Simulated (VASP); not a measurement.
**BiIr: single point with PBE**

Crystal: BiIr.

```
Ir Bi
1.0
     0.00000    3.05214    3.05214
     3.06748   -0.01534    3.06748
     3.06748    3.06748   -0.01534
Ir Bi
1 1
Direct
  0.00000 0.00000 0.00000
  0.25000 0.25000 0.25000
```

```json
{
  "Program": "VASP 6.6.1",
  "Task": "single point",
  "Functional": "PBE",
  "Potentials or basis": "VASP PAW PBE potentials, release 64 (Ir, Bi_d)",
  "Cutoff": "500 eV",
  "k mesh": "10 × 10 × 10",
  "Occupations": "gaussian, width 0.05 eV",
  "Spin": "no spin polarisation",
  "Dipole correction": "no",
  "Further INCAR settings": "ALGO = Normal; EDIFF = 1e-06; NBANDS = 19"
}
```

```json
{"Pressure": "0.1 GPa", "Largest force": "0.139 eV/Å", "Band gap on the k mesh": "zero (bands 12 and 13 overlap by 2.80 eV)"}
```

Forces in eV/Å, atoms in the order of the input:
```
Ir  -0.139  0.000  0.000
Bi   0.139  0.000  0.000
```

Stress tensor (GPa, compression positive):
```
0.10 0.00 0.00
0.00 0.10 0.51
0.00 0.51 0.10
```

Levels at points of the mesh, in eV from the Fermi level:
```tsv
k point	band 8	band 9	band 10	band 11	band 12	band 13	band 14	band 15	band 16	band 17
(0.00, 0.00, 0.00)	-3.35	-3.35	-1.51	-1.51	2.26	4.81	4.83	4.85	6.64	6.72
(0.50, 0.00, 0.00)	-3.07	-3.06	-1.44	-1.44	-1.29	2.48	2.51	3.67	8.01	8.06
(0.00, 0.50, 0.00)	-3.07	-3.06	-1.44	-1.44	-1.30	2.53	2.56	3.73	8.04	8.12
(0.50, 0.50, 0.00)	-2.27	-2.27	-1.62	-1.41	-1.27	0.06	0.06	4.88	5.29	12.24
(0.00, 0.50, 0.50)	-2.29	-2.26	-1.62	-1.41	-1.27	-0.01	0.12	4.86	5.31	12.27
```

It took 42 s on 1 thread of Intel(R) Xeon(R) 6975P-C (Granite Rapids), with other jobs on the host, peak memory 0.31 GiB.

Caveat: spin-orbit coupling is left out, which moves the levels of the heavy elements.
